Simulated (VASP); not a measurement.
# KScSe2 (P1) in VASP: single point with PBEsol

Aim: the single point of KScSe2 with PBEsol.

Program: VASP 6.6.1. These are calculated values, not measurements. Logs are shortened: lines on timing, memory, paths and dates and some standing lists are left out, and cuts for length are marked.

### 1 The cell of the first run

The typed cell holds 8 atoms: a = 7.391 Å, b = 7.371 Å, c = 7.649 Å, α = 130.12°, β = 130.38°, γ = 76.17°.

### 2 Single point, PBEsol

INCAR

```
PREC = Accurate
ENCUT = 520
EDIFF = 1E-6
ISMEAR = -1
SIGMA = 0.05
LREAL = False
LASPH = True
NELM = 100
ALGO = Normal
ISIF = 2
LWAVE = False
LCHARG = False
GGA = PS
NBANDS = 42
```

KPOINTS

```
regular mesh
0
Gamma
  4 4 4
```

POSCAR

```
KScSe2
1.0
   -3.4586437879      2.9901261049      5.8070333886
    2.9904701628     -3.4380718438      5.7933035990
    3.3423694261      3.3201101750     -6.0261460621
K Se Sc
2 4 2
Direct
    0.7231674024      0.2692396527      0.4913446078
    0.0038285913     -0.0121843910     -0.0101197604
    0.4702573250     -0.0087021446      0.5258659039
    0.7258711702      0.7363929057      0.0256896716
    0.0009159961      0.5205702939      0.4553476754
    0.2567974586      0.2657591331     -0.0446318814
    0.1645904855      0.8279416442      0.4914118834
    0.5623553331      0.4290894366     -0.0102505514
```

Potentials or basis: VASP PAW PBE potentials, release 64 (K_sv, Se, Sc_sv).

Run with:

```bash
> cat potpaw_PBE.64/K_sv/POTCAR potpaw_PBE.64/Se/POTCAR potpaw_PBE.64/Sc_sv/POTCAR > POTCAR
> mpirun -np 1 vasp_std > vasp.out
```

OUTCAR:

```text
PREC = Accurate
   ENCUT = 520
   EDIFF = 1E-6
   ISMEAR = -1
   LREAL = False
   LASPH = True
   NELM = 100
   ISIF = 2
   GGA = PS

 ion  position               nearest neighbor table
   1  0.723  0.269  0.491-   6 3.18   4 3.18   6 3.21   4 3.22
   2  0.004  0.988  0.990-   3 3.18   5 3.18   3 3.21   5 3.22
   3  0.470  0.991  0.526-   8 2.57   7 2.60   2 3.18   2 3.21
   4  0.726  0.736  0.026-   7 2.58   8 2.60   1 3.18   1 3.22
   5  0.001  0.521  0.455-   8 2.58   7 2.60   2 3.18   2 3.22
   6  0.257  0.266  0.955-   7 2.57   8 2.60   1 3.18   1 3.21
   7  0.165  0.828  0.491-   6 2.57   4 2.58   3 2.60   5 2.60
   8  0.562  0.429  0.990-   3 2.57   5 2.58   6 2.60   4 2.60

  LATTYP: Found a triclinic cell.
 ALAT       =     6.3151098169
 B/A-ratio  =     1.4418841784
 C/A-ratio  =     1.0922954897
 COS(alpha) =     0.0000534587
 COS(beta)  =     0.3803472861
 COS(gamma) =     0.7183998332

  Lattice vectors:

 A1 = (  -0.1162743618,   6.3102362799,  -0.2191126735)
 A2 = (  -6.4491139507,   6.4281979487,   0.0137297896)
 A3 = (   2.8741958010,   2.8721644361,   5.5741909255)

Analysis of symmetry for initial positions (statically):
=====================================================================
 Subroutine PRICEL returns:
 Original cell was already a primitive cell.

 Routine SETGRP: Setting up the symmetry group for a
 triclinic supercell.

 Subroutine GETGRP returns: Found  1 space group operations
 (whereof  1 operations were pure point group operations)
 out of a pool of  2 trial point group operations.

The static configuration has the point symmetry C_1 .

Analysis of symmetry for dynamics (positions and initial velocities):
=====================================================================
 Subroutine PRICEL returns:
 Original cell was already a primitive cell.

 Routine SETGRP: Setting up the symmetry group for a
 triclinic supercell.

 Subroutine GETGRP returns: Found  1 space group operations
 (whereof  1 operations were pure point group operations)
 out of a pool of  2 trial point group operations.

The dynamic configuration has the point symmetry C_1 .

 Subroutine INISYM returns: Found  1 space group operations
 (whereof  1 operations are pure point group operations),
 and found     1 'primitive' translations

----------------------------------------------------------------------------------------

[... 108 lines left out ...]
   IBRION =     -1    ionic relax: 0-MD 1-quasi-New 2-CG
   NFREE  =      0    steps in history (QN), initial steepest desc. (CG)
   ISIF   =      2    stress and relaxation
   ISYM   =      2    0-nonsym 1-usesym 2-fastsym
   POTIM  = 0.5000    time-step for ionic-motion
   TEBEG  =    0.0;   TEEND  =   0.0 temperature during run
   PSTRESS=    0.0 pullay stress
   NELECT =      64.0000    total number of electrons
   NUPDOWN=      -1.0000    fix difference up-down
   EMIN   =  10.00;   EMAX   =-10.00  energy-range for DOS
   EFERMI =   0.00;   METHOD = LEGACY
   ISMEAR =    -1;   SIGMA  =   0.05  broadening in eV -4-tet -1-fermi 0-gaus
   EFERMI_NEDOS =   21; number of points for ismear=-14 and -15
   IALGO  =     38    algorithm
   IMIX   =      4    mixing-type and parameters
     AMIX     =   0.40;   BMIX     =  1.00
     AMIX_MAG =   1.60;   BMIX_MAG =  1.00
  volume/ion in A,a.u.               =      28.88       194.89
  Fermi-wavevector in a.u.,A,eV,Ry     =   1.067186  2.016689 15.495488  1.138886
  Thomas-Fermi vector in A             =   2.202794
   LORBIT       =      0    0 simple, 1 ext, 2 COOP (PROOUT), +10 PAW based schemes
   GGA     = PS    functional components
   LHFCALC =     F    Hartree Fock is set to
   AEXX    =    0.0000 exact exchange contribution
   IVDW    =     0    specifies the selected vdW correction
   LEPSILON=     F    determine dielectric tensor
   LRPA    =     F    only Hartree local field effects (RPA)
 non-spin polarized calculation
  energy-cutoff  :      520.00
  volume of cell :      231.04
 maximum number of plane-waves:      6256
 NGX is ok and might be reduce to    56
   NGX = 27   NGY = 27   NGZ = 29

 number of electron      64.0000000 magnetization

 Free energy of the ion-electron system (eV)
  ---------------------------------------------------
  ext. energy  EPLUGINS =         0.00000000
  ---------------------------------------------------
  free energy    TOTEN  =       -42.46824500 eV

  energy without entropy =      -42.46824500  energy(sigma->0) =      -42.46824500

 E-fermi :   1.8330     XC(G=0):  -8.6464

 val. band max:        0.5523072481   @ k =   0.5000   0.5000   0.2500
 cond. band min:       2.9707866526   @ k =   0.5000   0.5000   0.0000
 fundamental gap:      2.4184794045
 Fermi energy:         1.8330246711

 k-point     1 :       0.0000    0.0000    0.0000
  band No.  band energies     occupation
      1     -47.8694      2.00000
      2     -47.8615      2.00000
      3     -27.7498      2.00000
      4     -27.7343      2.00000
      5     -26.6578      2.00000
      6     -26.6515      2.00000
[... 1069 lines left out ...]
     41       4.8136      0.00000
     42       5.4629      0.00000

 [... further k-points ...]

------------------------ aborting loop because EDIFF is reached ----------------------------------------

  FORCE on cell =-STRESS in cart. coord.  units (eV):
  Direction    XX          YY          ZZ          XY          YZ          ZX
  --------------------------------------------------------------------------------------
  -------------------------------------------------------------------------------------
  Total        0.2197891      0.2433066      0.2805383      0.0163199     -0.0131013     -0.0095774
  in kB        1.5241680      1.6872542      1.9454445      0.1131733     -0.0908535     -0.0664163
  external PRESSURE =       1.7189555 kB  Pullay stress =       0.0000000 kB

 VOLUME and BASIS-vectors are now :
 -----------------------------------------------------------------------------
  energy-cutoff  :      520.00
  volume of cell :      231.04
      direct lattice vectors                 reciprocal lattice vectors
    -3.458643788  2.990126105  5.807033389     0.006422818  0.161810290  0.092711895
     2.990470163 -3.438071844  5.793303599     0.161440466  0.006202616  0.092959420
     3.342369426  3.320110175 -6.026146062     0.161391898  0.161889769  0.012764910

 POSITION                                       TOTAL-FORCE (eV/Angst)
 -----------------------------------------------------------------------------------
     -0.05377      2.86801      2.79833         0.001263     -0.000884      0.000263
      6.24934     -0.09822     -0.22021        -0.001604      0.001131     -0.000482
      3.09563     -0.25609      5.30474        -0.023877      0.002172      0.013540
     -0.22250     -0.27603      8.32650         0.002358     -0.023016      0.015120
      3.07552     -0.27521      0.27715        -0.000941      0.026487     -0.011060
      3.09977      3.02609     -2.72633         0.023485     -0.004152     -0.017387
      3.54915     -0.72283      2.79098        -0.011353      0.011030      0.000135
      2.64630      3.49235     -0.21291         0.010669     -0.012768     -0.000130
 -----------------------------------------------------------------------------------
    total drift:                               -0.000062      0.000040      0.000108

  FREE ENERGIE OF THE ION-ELECTRON SYSTEM (eV)
  ---------------------------------------------------
  free  energy   TOTEN  =       -42.4682450006 eV

  energy  without entropy=      -42.4682450005  energy(sigma->0) =      -42.46824500
```

It took 8.3 min on 1 thread of Intel Xeon Platinum 8259CL at 2.50GHz (Skylake/Cascade Lake), shared host; peak memory 0.64 GiB.

Results:

| Property | Result |
| --- | --- |
| Free energy | -42.4682 eV |
| Pressure | 0.2 GPa |
| Largest force | 0.030 eV/Å |
| Band gap on the k mesh | 2.42 eV, indirect (least direct gap 2.44 eV) |

Forces on the atoms (eV/Å):
```
K    0.001 -0.001  0.000
K   -0.002  0.001  0.000
Se  -0.024  0.002  0.014
Se   0.002 -0.023  0.015
Se  -0.001  0.026 -0.011
Se   0.023 -0.004 -0.017
Sc  -0.011  0.011  0.000
Sc   0.011 -0.013  0.000
```

Levels at points of the mesh, in eV from the valence-band top:
```csv
k point,band 28,band 29,band 30,band 31,band 32,band 33,band 34,band 35,band 36,band 37
"(0.00, 0.00, 0.00)",-0.65,-0.17,-0.17,-0.09,-0.03,2.43,2.94,3.00,3.06,3.18
"(0.50, 0.00, 0.00)",-0.67,-0.62,-0.41,-0.28,-0.19,2.53,2.79,3.25,3.32,3.33
"(0.00, 0.50, 0.00)",-0.67,-0.62,-0.42,-0.29,-0.19,2.53,2.79,3.25,3.32,3.32
"(0.50, 0.50, 0.00)",-0.73,-0.73,-0.55,-0.13,-0.05,2.42,2.52,2.95,3.67,3.83
"(0.00, 0.00, 0.50)",-0.70,-0.64,-0.63,-0.21,-0.21,2.56,2.57,3.34,3.34,3.73
"(0.50, 0.00, 0.50)",-0.70,-0.66,-0.29,-0.19,-0.14,2.47,2.70,2.96,3.12,3.50
"(0.00, 0.50, 0.50)",-0.70,-0.66,-0.30,-0.18,-0.15,2.48,2.70,2.95,3.12,3.49
"(0.50, 0.50, 0.50)",-0.74,-0.32,-0.32,-0.18,-0.18,2.67,2.67,3.12,3.12,3.37
```

Caveat: the PAW data sets were made with another functional, which shifts forces and pressure a little.
